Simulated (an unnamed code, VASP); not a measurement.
CsI in VASP and in the unnamed code

Contents of POSCAR:

```
CsI
1.0
    5.3636200166      0.0000000000      0.0000000000
   -2.6818100083      4.6450311906      0.0000000000
    0.0000000000      0.0000000000      9.4547854576
Cs I
2 2
Direct
    0.0000000000      0.0000000000      0.0000000000
    0.0000000000      0.0000000000      0.5000000000
    0.3333333333      0.6666666667      0.2500000000
    0.6666666667      0.3333333333      0.7500000000
```

File INCAR.step1:

```
ALGO = Normal
EDIFF = 1E-5
ENCUT = 550
GGA = PE
GGA_COMPAT = F
ISMEAR = 0
LASPH = T
LCHARG = F
LREAL = F
LWAVE = T
NBANDS = 24
NELM = 120
PREC = Accurate
SIGMA = 0.01
```

INCAR.step2

```
ALGO = Normal
EDIFF = 1E-6
ENCUT = 550
GGA_COMPAT = F
ISIF = 2
ISMEAR = 0
ISTART = 1
LASPH = T
LCHARG = F
LMIXTAU = T
LREAL = F
LWAVE = F
METAGGA = R2SCAN
NBANDS = 24
NELM = 120
PREC = Accurate
SIGMA = 0.01
```

Contents of KPOINTS:

```
k-points
0
Gamma
  6 6 4
```

Input for the unnamed code:

```yaml
crystal:
  lattice:
    - [5.3636200166, 0.0, 0.0]
    - [-2.6818100083, 4.6450311906, 0.0]
    - [0.0, 0.0, 9.4547854576]
  atoms:
    - { symbol: Cs, position: [0.0, 0.0, 0.0] }
    - { symbol: Cs, position: [0.0, 0.0, 0.5] }
    - { symbol: I, position: [0.3333333333, 0.6666666667, 0.25] }
    - { symbol: I, position: [0.6666666667, 0.3333333333, 0.75] }
kpoints:
  mp_grid: { grid: [6, 6, 4] }
  band_path:
    path:
      - [0.0, 0.0, 0.0]
      - [0.5, 0.0, 0.0]
      - [0.3333333333, 0.3333333333, 0.0]
      - [0.0, 0.0, 0.5]
      - [0.5, 0.0, 0.5]
      - [0.3333333333, 0.3333333333, 0.5]
    npoints: 1
hamiltonian:
  xc: r2scan
scf:
  occupations: { method: fixed }
  n_extra_bands: 5
output:
  forces: true
  stress: true
  eigenvalues: true
```

Alike in both runs: task single point; functional r2SCAN; k mesh 6 × 6 × 4; no spin polarisation.

|  | VASP | unnamed code |
| --- | --- | --- |
| version | VASP 6.6.1 | unnamed code |
| potentials or method | VASP PAW PBE potentials, release 64 (Cs_sv, I) | plane waves, PAW |
| plane-wave cutoff (eV) | 550 | 500 |
| occupations | gaussian, width 0.01 eV | fixed |
| valence electrons in the cell | 32 | 52 |

```csv
,VASP,unnamed code,unnamed code less VASP
gap on the k mesh at the Fermi level (eV),4.42,4.44,+0.015
pressure (GPa),0.0,0.0,-0.02
```

VASP's potentials were made for PBE, not for r2SCAN. VASP's potentials hold 32 valence electrons a cell and the unnamed code's 52, so a difference there can come from the potentials and not from the codes.

Spin-orbit coupling is off throughout.

Cost of the runs:

|  | VASP | unnamed code |
| --- | --- | --- |
| wall time | not given | 25 s |
| run on | 1 core | 2 threads |
| processor | AMD EPYC 9R45 (Zen 5) | Intel Xeon at 2.5 GHz (Skylake/Cascade Lake) |
| launch command | `mpirun -np 1 vasp_std > vasp.out` | `dft run input.yaml --threads 2 --pin off --max-ram 2211MiB --backend cpu --events-out ev --progress --plain --runs-dir out` |

Each time is that of a single run on a shared host, so it is rough. A time includes anything else that the run computed. The unnamed code was a development build.
